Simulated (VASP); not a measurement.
# Be4CuSi (F-43m) in VASP: single point with RPBE

Aim: the single point of Be4CuSi with RPBE.

Everything below comes from runs of VASP 6.6.1. Logs are shortened: lines on timing, memory, paths and dates and some standing lists are left out, and cuts for length are marked.

## 1. The cell of the first run

The structure is cubic, space group F-43m (No. 216). The conventional cell has a = 6.152 Å, b = 6.152 Å, c = 6.152 Å, α = 90.00°, β = 90.00°, γ = 90.00°. Be (site symmetry 3m) has 6 Be at 2.17 to 2.18 Å and 3 Cu at 2.55 Å and 3 Si at 2.55 Å within 2.9 Å. Within 3.4 Å of Si (site symmetry -43m) lie 12 Be at 2.55 Å and 4 Cu at 2.66 Å. Cu (site symmetry -43m) has 12 Be at 2.55 Å and 4 Si at 2.66 Å within 3.4 Å.

## 2. Single point, RPBE

INCAR reads:

```
SYSTEM = Be4CuSi
PREC = Accurate
ENCUT = 600
EDIFF = 1E-6
ISMEAR = -1
SIGMA = 0.1
LREAL = .False.
LASPH = .True.
NELM = 120
ALGO = Normal
ISIF = 2
LWAVE = .False.
LCHARG = .False.
GGA = RP
NBANDS = 20
GGA_COMPAT = .False.
```

KPOINTS reads:

```
Automatic mesh
0
Gamma
  7 7 7
  0 0 0
```

POSCAR reads:

```
Be4CuSi
1.0
    0.0000000000      3.0760988907      3.0760988907
    3.0760988907      0.0000000000      3.0760988907
    3.0760988907      3.0760988907      0.0000000000
Be Si Cu
4 1 1
Direct
    0.3750711320      0.3750711320      0.3750711320
    0.8747866039      0.3750711320      0.3750711320
    0.3750711320      0.3750711320      0.8747866039
    0.3750711320      0.8747866039      0.3750711320
    0.0000000000      0.0000000000      0.0000000000
    0.7500000000      0.7500000000      0.7500000000
```

Potentials or basis: VASP PAW PBE potentials, release 64 (Be, Si, Cu).

Started as:

```console
$ cat potpaw_PBE.64/Be/POTCAR potpaw_PBE.64/Si/POTCAR potpaw_PBE.64/Cu/POTCAR > POTCAR
$ mpirun -np 1 vasp_std > vasp.out
```

OUTCAR:

```text
SYSTEM = Be4CuSi
   PREC = Accurate
   ENCUT = 600
   EDIFF = 1E-6
   ISMEAR = -1
   LREAL = .False.
   LASPH = .True.
   NELM = 120
   ISIF = 2
   GGA = RP

 ion  position               nearest neighbor table
   1  0.375  0.375  0.375-   2 2.17   3 2.17   4 2.17   3 2.18   4 2.18   2 2.18   6 2.55   6 2.55
                             6 2.55   5 2.55   5 2.55   5 2.55
   2  0.875  0.375  0.375-   1 2.17   3 2.17   4 2.17   1 2.18   3 2.18   4 2.18   6 2.55   6 2.55
                             6 2.55   5 2.55   5 2.55   5 2.55
   3  0.375  0.375  0.875-   1 2.17   2 2.17   4 2.17   1 2.18   4 2.18   2 2.18   6 2.55   6 2.55
                             6 2.55   5 2.55   5 2.55   5 2.55
   4  0.375  0.875  0.375-   1 2.17   2 2.17   3 2.17   3 2.18   1 2.18   2 2.18   6 2.55   6 2.55
                             6 2.55   5 2.55   5 2.55   5 2.55
   5  0.000  0.000  0.000-   2 2.55   3 2.55   4 2.55   1 2.55   1 2.55   1 2.55   2 2.55   2 2.55
                             3 2.55   4 2.55   3 2.55   4 2.55   6 2.66   6 2.66   6 2.66   6 2.66
   6  0.750  0.750  0.750-   3 2.55   4 2.55   2 2.55   3 2.55   2 2.55   4 2.55   1 2.55   1 2.55
                             1 2.55   2 2.55   3 2.55   4 2.55   5 2.66   5 2.66   5 2.66   5 2.66

  LATTYP: Found a face centered cubic cell.
 ALAT       =     6.1521977814

  Lattice vectors:

 A1 = (   0.0000000000,   3.0760988907,   3.0760988907)
 A2 = (   3.0760988907,   0.0000000000,   3.0760988907)
 A3 = (   3.0760988907,   3.0760988907,   0.0000000000)

Analysis of symmetry for initial positions (statically):
=====================================================================
 Subroutine PRICEL returns:
 Original cell was already a primitive cell.

 Routine SETGRP: Setting up the symmetry group for a
 face centered cubic supercell.

 Subroutine GETGRP returns: Found 24 space group operations
 (whereof 24 operations were pure point group operations)
 out of a pool of 48 trial point group operations.

The static configuration has the point symmetry T_d .

Analysis of symmetry for dynamics (positions and initial velocities):
=====================================================================
 Subroutine PRICEL returns:
 Original cell was already a primitive cell.

 Routine SETGRP: Setting up the symmetry group for a
 face centered cubic supercell.

 Subroutine GETGRP returns: Found 24 space group operations
 (whereof 24 operations were pure point group operations)
 out of a pool of 48 trial point group operations.

The dynamic configuration has the point symmetry T_d .

 Subroutine INISYM returns: Found 24 space group operations
 (whereof 24 operations are pure point group operations),
 and found     1 'primitive' translations
[... 103 lines left out ...]
   NFREE  =      0    steps in history (QN), initial steepest desc. (CG)
   ISIF   =      2    stress and relaxation
   ISYM   =      2    0-nonsym 1-usesym 2-fastsym
   POTIM  = 0.5000    time-step for ionic-motion
   TEBEG  =    0.0;   TEEND  =   0.0 temperature during run
   PSTRESS=    0.0 pullay stress
   NELECT =      23.0000    total number of electrons
   NUPDOWN=      -1.0000    fix difference up-down
   EMIN   =  10.00;   EMAX   =-10.00  energy-range for DOS
   EFERMI =   0.00;   METHOD = LEGACY
   ISMEAR =    -1;   SIGMA  =   0.10  broadening in eV -4-tet -1-fermi 0-gaus
   EFERMI_NEDOS =   21; number of points for ismear=-14 and -15
   IALGO  =     38    algorithm
   IMIX   =      4    mixing-type and parameters
     AMIX     =   0.40;   BMIX     =  1.00
     AMIX_MAG =   1.60;   BMIX_MAG =  1.00
  volume/ion in A,a.u.               =       9.70        65.48
  Fermi-wavevector in a.u.,A,eV,Ry     =   1.201270  2.270070 19.633869  1.443049
  Thomas-Fermi vector in A             =   2.337083
   LORBIT       =      0    0 simple, 1 ext, 2 COOP (PROOUT), +10 PAW based schemes
   GGA     = RP    functional components
   LHFCALC =     F    Hartree Fock is set to
   AEXX    =    0.0000 exact exchange contribution
   IVDW    =     0    specifies the selected vdW correction
   LEPSILON=     F    determine dielectric tensor
   LRPA    =     F    only Hartree local field effects (RPA)
 non-spin polarized calculation
  energy-cutoff  :      600.00
  volume of cell :       58.21
 maximum number of plane-waves:      1960
   NGX = 17   NGY = 17   NGZ = 17

 number of electron      23.0000009 magnetization

 Free energy of the ion-electron system (eV)
  ---------------------------------------------------
  ext. energy  EPLUGINS =         0.00000000
  ---------------------------------------------------
  free energy    TOTEN  =       -21.76623360 eV

  energy without entropy =      -21.70518360  energy(sigma->0) =      -21.73570860

 E-fermi :   8.5117     XC(G=0): -11.1483

 val. band max:        8.5090966682   @ k =   0.4286   0.1429   0.0000
 cond. band min:       8.5351098456   @ k =   0.4286   0.2857   0.1429
 fundamental gap:      0.0260131774
 Fermi energy:         8.5116515673

 k-point     1 :       0.0000    0.0000    0.0000
  band No.  band energies     occupation
      1      -4.0888      2.00000
      2       3.1575      2.00000
      3       3.1575      2.00000
      4       3.1575      2.00000
      5       3.9592      2.00000
      6       3.9592      2.00000
[... 449 lines left out ...]
     19      15.9930      0.00000
     20      16.6852      0.00000

------------------------ aborting loop because EDIFF is reached ----------------------------------------

  FORCE on cell =-STRESS in cart. coord.  units (eV):
  Direction    XX          YY          ZZ          XY          YZ          ZX
  --------------------------------------------------------------------------------------
  -------------------------------------------------------------------------------------
  Total       -0.0095460     -0.0095460     -0.0095460      0.0000000      0.0000000      0.0000000
  in kB       -0.2627261     -0.2627261     -0.2627261      0.0000000      0.0000000      0.0000000
  external PRESSURE =      -0.2627261 kB  Pullay stress =       0.0000000 kB

 VOLUME and BASIS-vectors are now :
 -----------------------------------------------------------------------------
  energy-cutoff  :      600.00
  volume of cell :       58.21
      direct lattice vectors                 reciprocal lattice vectors
     0.000000000  3.076098891  3.076098891    -0.162543539  0.162543539  0.162543539
     3.076098891  0.000000000  3.076098891     0.162543539 -0.162543539  0.162543539
     3.076098891  3.076098891  0.000000000     0.162543539  0.162543539 -0.162543539

 POSITION                                       TOTAL-FORCE (eV/Angst)
 -----------------------------------------------------------------------------------
      2.30751      2.30751      2.30751        -0.000880     -0.000880     -0.000880
      2.30751      3.84469      3.84469        -0.000880      0.000880      0.000880
      3.84469      3.84469      2.30751         0.000880      0.000880     -0.000880
      3.84469      2.30751      3.84469         0.000880     -0.000880      0.000880
      0.00000      0.00000      0.00000         0.000000      0.000000      0.000000
      4.61415      4.61415      4.61415         0.000000      0.000000      0.000000
 -----------------------------------------------------------------------------------
    total drift:                               -0.000000     -0.000000      0.000000

  FREE ENERGIE OF THE ION-ELECTRON SYSTEM (eV)
  ---------------------------------------------------
  free  energy   TOTEN  =       -21.7662336050 eV

  energy  without entropy=      -21.7051836011  energy(sigma->0) =      -21.73570860
```

stdout:

```text
POSCAR found type information on POSCAR BeSiCu
 POSCAR found :  3 types and       6 ions
 scaLAPACK will be used
 -----------------------------------------------------------------------------
|                                                                             |
|                                                                             |
|     You enforced a specific xc type in the INCAR file but a different       |
|     I HOPE YOU KNOW WHAT YOU ARE DOING!                                     |
|                                                                             |
 -----------------------------------------------------------------------------

 LDA part: xc-table for (Slater+PW92), standard interpolation
 POSCAR, INCAR and KPOINTS ok, starting setup
 FFT: planning ... GRIDC
 FFT: planning ... GRID_SOFT
 FFT: planning ... GRID
 WAVECAR not read
 entering main loop
```

It took 47 s on 1 thread of Intel Xeon (Emerald Rapids), shared host; peak memory 0.21 GiB.

What came out:

```
Free energy            : -21.7662 eV
Pressure               : 0.0 GPa
Band gap on the k mesh : zero (an odd number of electrons rules out a gap without spin polarisation)
```

Levels at points of the mesh, in eV from the Fermi level:
| k point | band 9 | band 10 | band 11 | band 12 | band 13 | band 14 |
| --- | --- | --- | --- | --- | --- | --- |
| (0.00, 0.00, 0.00) | -2.38 | -2.38 | -1.12 | -0.30 | -0.30 | -0.30 |

Caveat: the PAW data sets were made with another functional, which shifts forces and pressure a little.

The gap in the log of VASP goes by the Fermi energy; the results here count the filled bands.